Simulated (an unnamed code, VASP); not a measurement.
## InF: VASP beside the unnamed code

```
In F
1.0
     0.00000    2.40495    2.40495
     2.40495    0.00000    2.40495
     2.40495    2.40495    0.00000
In F
1 1
Direct
  0.00000 0.00000 0.00000
  0.25000 0.25000 0.25000
```

Alike in both runs: task relaxation of cell and atoms; functional PBE; k mesh 13 × 13 × 13; occupations fermi-dirac, width 0.05 eV; no spin polarisation.

|  | VASP | unnamed code |
| --- | --- | --- |
| version | VASP 6.6.1 | unnamed code |
| potentials or method | VASP PAW PBE potentials, release 64 (In_d, F) | PAW with the unnamed code's default frozen-core files, scalar-relativistic |
| plane-wave cutoff (eV) | 600 | 420 |
| valence electrons in the cell | 20 | 20 |

```tsv
	VASP	unnamed code	unnamed code less VASP
gap on the k mesh at the Fermi level, each at its own relaxed structure (eV)	1.48	1.92	+0.442
relaxed volume (Å³/atom)	24.46	27.12	+2.662
relaxed cell length with the largest relative difference (Å)	4.105	4.249	+0.1439
```

One of these differences is far larger than is usual between the two programs; its cause wasn't traced.

Noted on VASP's run: the volume moved by over 15 %.

How long it took:

|  | VASP | unnamed code |
| --- | --- | --- |
| wall time | not given | 80 s |
| run on | 1 core | 1 thread |
| processor | AMD EPYC 7R43 (Zen 3) | not recorded |
| launch command | `mpirun -np 1 vasp_std > vasp.out` | `dft run input.yaml --threads 1 --pin off --max-ram 2048MiB --backend cpu --events-out ev --progress --plain --runs-dir out` |

Each run was timed once on a host shared with other jobs, which can slow it. The unnamed code's time covers its whole relaxation, of 15 steps. The unnamed code was a development build.
